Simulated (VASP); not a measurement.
EuPt3: density of states with PBEsol

EuPt3:

```xyz
4
Lattice="0.0000 3.2871 3.2871 3.2871 0.0000 3.2871 3.2871 3.2871 0.0000" Properties=species:S:1:pos:R:3 pbc="T T T"
Eu    0.0000    0.0000    0.0000
Pt    3.2871    3.2871    3.2871
Pt    1.6436    1.6436    1.6436
Pt    4.9307    4.9307    4.9307
```

```
Program                 : VASP 6.6.1
Task                    : density of states
Functional              : PBEsol
Potentials or basis     : VASP PAW PBE potentials, release 64 (Eu, Pt)
Cutoff                  : 520 eV
k mesh                  : 8 × 8 × 8
Occupations             : gaussian, width 0.05 eV
Spin                    : collinear spin, ferromagnetic start
Starting moments        : [7.02, 0.0, 0.0, 0.0] μB
Dipole correction       : no
k mesh for the DOS      : 12 × 12 × 12
Occupations for the DOS : tetrahedron
Further INCAR settings  : ALGO = Normal; EDIFF = 1e-07; NBANDS = 36
```

| Quantity | Value |
| --- | --- |
| Net moment | 6.54 μB per cell |
| Site moments | Eu +6.35; Pt +0.03, -0.01 μB |
| Valence electrons inside the program's atomic spheres | Eu 14.86; Pt 9.14, 9.23 |

Levels at points of the mesh, in eV from the Fermi level:
Spin up:
| k point | band 25 | band 26 | band 27 | band 28 | band 29 | band 30 |
| --- | --- | --- | --- | --- | --- | --- |
| (0.00, 0.00, 0.00) | -0.40 | -0.40 | -0.40 | 3.16 | 3.16 | 3.16 |
| (0.50, 0.00, 0.00) | -0.27 | 0.05 | 0.05 | 0.51 | 2.21 | 2.21 |
| (0.50, 0.50, 0.00) | -0.15 | -0.15 | -0.03 | 0.19 | 1.46 | 1.75 |
Spin down:
| k point | band 16 | band 17 | band 18 | band 19 | band 20 | band 21 | band 22 | band 23 | band 24 | band 25 |
| --- | --- | --- | --- | --- | --- | --- | --- | --- | --- | --- |
| (0.00, 0.00, 0.00) | -1.92 | -1.03 | -1.03 | -0.89 | -0.89 | 2.29 | 3.51 | 3.51 | 3.51 | 3.83 |
| (0.50, 0.00, 0.00) | -2.98 | -1.20 | -1.20 | -0.58 | -0.58 | 0.18 | 2.56 | 2.56 | 3.31 | 4.18 |
| (0.50, 0.50, 0.00) | -1.39 | -1.03 | -1.03 | -0.95 | -0.22 | -0.19 | 1.71 | 1.86 | 1.86 | 4.05 |

Wall time 7.3 min on 1 thread of Intel(R) Xeon(R) 6975P-C (Granite Rapids), on a shared host, peak memory 0.45 GiB.

Caveat: spin-orbit coupling is left out, which moves the levels of the heavy elements; without U or exact exchange the f levels are misplaced, which can close gaps and shift moments and volumes. The state reached can hang on the start; a lower one may exist.
